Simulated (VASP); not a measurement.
# AlGaN2 in VASP: a series of runs, part 2 of 2

VASP 6.6.1. The steps go on from the part before.

### 5 Single point, LDA (uniaxial strain along a: +6.0 %)

INCAR reads:

```
ALGO = Normal
EDIFF = 1E-7
ENCUT = 520
GGA = CA
ISIF = 2
ISMEAR = 0
LASPH = True
LCHARG = False
LREAL = False
LWAVE = False
NBANDS = 21
NELM = 60
PREC = Accurate
SIGMA = 0.02
```

KPOINTS reads:

```
k-points
0
Gamma
  8 8 6
```

POSCAR reads:

```
AlGaN2
1.0
    3.3022036549      0.0000000000      0.0000000000
    0.0000000000      3.0685571699      0.0000000000
    0.0000000000      0.0000000000      4.3185652478
Al Ga N
1 1 2
Direct
    0.5000000000      0.5000000000      0.4975880232
    0.0000000000      0.0000000000     -0.0027971979
    0.5000000000      0.0000000000      0.7418833723
    0.0000000000      0.5000000000      0.2633258024
```

Started as:

```bash
$ cat potpaw_LDA.64/Al/POTCAR potpaw_LDA.64/Ga_d/POTCAR potpaw_LDA.64/N/POTCAR > POTCAR
$ mpirun -np 1 vasp_std > vasp.out
```

It took 32 s on 1 thread of Intel Xeon Platinum 8559C (Emerald Rapids), shared host; peak memory 0.21 GiB.

The run converged. Its results:

```yaml
Free_energy: -30.1583 eV
Pressure: -4.3 GPa
Largest_force: 0.323 eV/Å
Band_gap_on_the_k_mesh: 2.55 eV, direct
```

Forces in eV/Å, atoms in the order of the input:
```
Al   0.000  0.000 -0.284
Ga   0.000  0.000 -0.323
N    0.000  0.000  0.302
N    0.000  0.000  0.305
```

Stress tensor (GPa, compression positive):
```
-18.97   0.00   0.00
  0.00   7.80   0.00
  0.00   0.00  -1.68
```

Levels at points of the mesh, in eV from the valence-band top:
| k point | band 10 | band 11 | band 12 | band 13 | band 14 | band 15 | band 16 | band 17 |
| --- | --- | --- | --- | --- | --- | --- | --- | --- |
| (0.00, 0.00, 0.00) | -2.21 | -0.38 | -0.32 | 0.00 | 2.55 | 3.05 | 7.09 | 10.10 |
| (0.50, 0.00, 0.00) | -3.08 | -2.99 | -1.06 | -0.73 | 6.81 | 6.88 | 7.91 | 8.41 |
| (0.00, 0.50, 0.00) | -2.87 | -2.77 | -1.45 | -1.27 | 6.36 | 6.71 | 7.23 | 7.41 |
| (0.50, 0.50, 0.00) | -2.33 | -2.33 | -2.33 | -2.31 | 3.08 | 3.21 | 6.25 | 8.58 |
| (0.00, 0.00, 0.50) | -2.18 | -1.66 | -1.48 | -0.90 | 4.87 | 5.17 | 7.69 | 8.81 |
| (0.50, 0.00, 0.50) | -1.03 | -0.84 | -0.59 | -0.51 | 5.26 | 6.55 | 8.74 | 8.99 |
| (0.00, 0.50, 0.50) | -1.42 | -1.11 | -1.02 | -0.72 | 4.50 | 5.88 | 8.84 | 8.97 |
| (0.50, 0.50, 0.50) | -4.14 | -3.44 | -3.42 | -3.40 | 6.06 | 6.24 | 8.49 | 10.29 |

Caveat: the cell differs from its parent crystal (uniaxial strain along a: +6.0 %). A k mesh can miss the band edges.

### 6 Relaxation of cell and atoms, LDA

This run uses another cell than the first one, of 10.91 Å³/atom, 1.006 times its volume.

INCAR reads:

```
ALGO     = Normal         # electronic algorithm
EDIFF    = 1E-6           # SCF threshold, eV
EDIFFG   = -0.005         # ionic threshold
ENCUT    = 600            # plane-wave cutoff, eV
GGA      = CA             # functional
IBRION   = 2              # ionic algorithm
ISIF     = 3              # what is computed and relaxed
ISMEAR   = 0              # smearing method
LASPH    = True           # aspherical terms in the spheres
LCHARG   = False          # write CHGCAR
LREAL    = False          # projectors in reciprocal space
LWAVE    = False          # write WAVECAR
NELM     = 60             # most SCF steps
NSW      = 100            # ionic steps
PREC     = Accurate       # precision mode
SIGMA    = 0.02           # smearing width, eV
```

KPOINTS is that of step 5.

POSCAR reads:

```
AlGaN2
1.0
    3.1408770487      0.0000000000      0.0000000000
    0.0000000000      3.1408770487      0.0000000000
    0.0000000000      0.0000000000      4.4238379400
Al Ga N
1 1 2
Direct
    0.5000000000      0.5000000000      0.5000000000
    0.0000000000      0.0000000000      0.0000000000
    0.5000000000      0.0000000000      0.7382648100
    0.0000000000      0.5000000000      0.2617351900
```

Potentials or basis: VASP PAW LDA potentials, release 64 (Al, Ga_d, N).

Started as:

```bash
$ cat potpaw_LDA.64/Al/POTCAR potpaw_LDA.64/Ga_d/POTCAR potpaw_LDA.64/N/POTCAR > POTCAR
$ mpirun -np 1 vasp_std > vasp.out
```

Run time: 2.2 min. Hardware: 1 thread of AMD EPYC 7R13 (Zen 3), shared host; peak memory 0.17 GiB.

The run converged. Its results:

```
Free energy                            : -30.3179 eV
Relaxed volume                         : 10.68 Å³/atom
Relaxed cell                           : a = 3.119 Å, b = 3.119 Å, c = 4.390 Å, α = 90.00°, β = 90.00°, γ = 90.00°
Space group after relaxing (to 0.05 Å) : P-4m2 (No. 115)
Energy gained by relaxing              : 3.5 meV/atom
Ionic steps                            : 9
Pressure after relaxing                : 0.1 GPa
Band gap on the k mesh                 : 3.04 eV, direct
```

The path:
```tsv
step	energy change (eV)	largest force (eV/Å)	pressure (GPa)	volume (Å³)
1	0.0000	0.1699	-4.27	43.64
2	-0.0019	0.0435	4.47	41.83
3	-0.0137	0.0650	0.05	42.69
4	-0.0137	0.0626	0.16	42.67
5	-0.0139	0.0126	0.01	42.69
6	-0.0139	0.0004	0.14	42.69
7	-0.0139	0.0025	0.10	42.69
8	-0.0139	0.0005	-0.10	42.72
9	-0.0139	0.0009	0.05	42.71
```

Final structure:
```cif
data_structure
_symmetry_space_group_name_H-M 'P 1'
_symmetry_Int_Tables_number 1
_cell_length_a 3.1189
_cell_length_b 3.1189
_cell_length_c 4.3900
_cell_angle_alpha 90.000
_cell_angle_beta 90.000
_cell_angle_gamma 90.000
_cell_volume 42.71
loop_
_atom_site_label
_atom_site_type_symbol
_atom_site_fract_x
_atom_site_fract_y
_atom_site_fract_z
_atom_site_occupancy
Al1 Al 0.50000 0.50000 0.50000 1
Ga1 Ga 0.00000 0.00000 0.00000 1
N1 N 0.50000 0.00000 0.73981 1
N2 N 0.00000 0.50000 0.26019 1
```

Levels at points of the mesh, in eV from the valence-band top:
```csv
k point,band 10,band 11,band 12,band 13,band 14,band 15,band 16,band 17
"(0.00, 0.00, 0.00)",-2.40,-0.23,0.00,0.00,3.04,3.49,7.56,11.25
"(0.50, 0.00, 0.00)",-3.03,-2.94,-1.00,-0.72,7.16,7.23,8.00,8.43
"(0.50, 0.50, 0.00)",-2.36,-2.33,-2.33,-2.31,3.24,3.24,6.33,8.71
"(0.00, 0.00, 0.50)",-1.61,-1.61,-1.03,-1.03,5.29,5.43,7.99,9.21
"(0.50, 0.00, 0.50)",-0.98,-0.89,-0.62,-0.59,5.30,6.65,9.18,9.49
"(0.50, 0.50, 0.50)",-4.11,-3.34,-3.34,-3.34,6.15,6.15,8.98,10.88
```

A k mesh can miss the band edges.

### 7 Overview

```csv
task,cell,cutoff (eV),gap on the mesh (eV),pressure (GPa),largest force (eV/Å)
single point,"a = 3.240, b = 3.084, c = 4.340 Å, 4 atoms",520,2.75,-2.8,0.30
single point,"a = 3.240, b = 3.130, c = 4.269 Å, 4 atoms",520,2.83,-2.9,0.04
single point,"a = 3.302, b = 3.139, c = 4.206 Å, 4 atoms",520,2.70,-4.5,0.04
single point,"a = 3.302, b = 3.069, c = 4.319 Å, 4 atoms",520,2.55,-4.3,0.32
relaxation of cell and atoms,"relaxed from a = 3.141, b = 3.141, c = 4.424 Å, 4 atoms",600,3.04,0.1,-
```

Alike in all rows: level LDA; potentials or basis VASP PAW LDA potentials, release 64 (Al, Ga_d, N); no spin polarisation; k mesh 8 × 8 × 6; smearing gaussian 0.02 eV.

Total energies depend on the potentials used, so only differences within one code and one set of settings carry meaning.
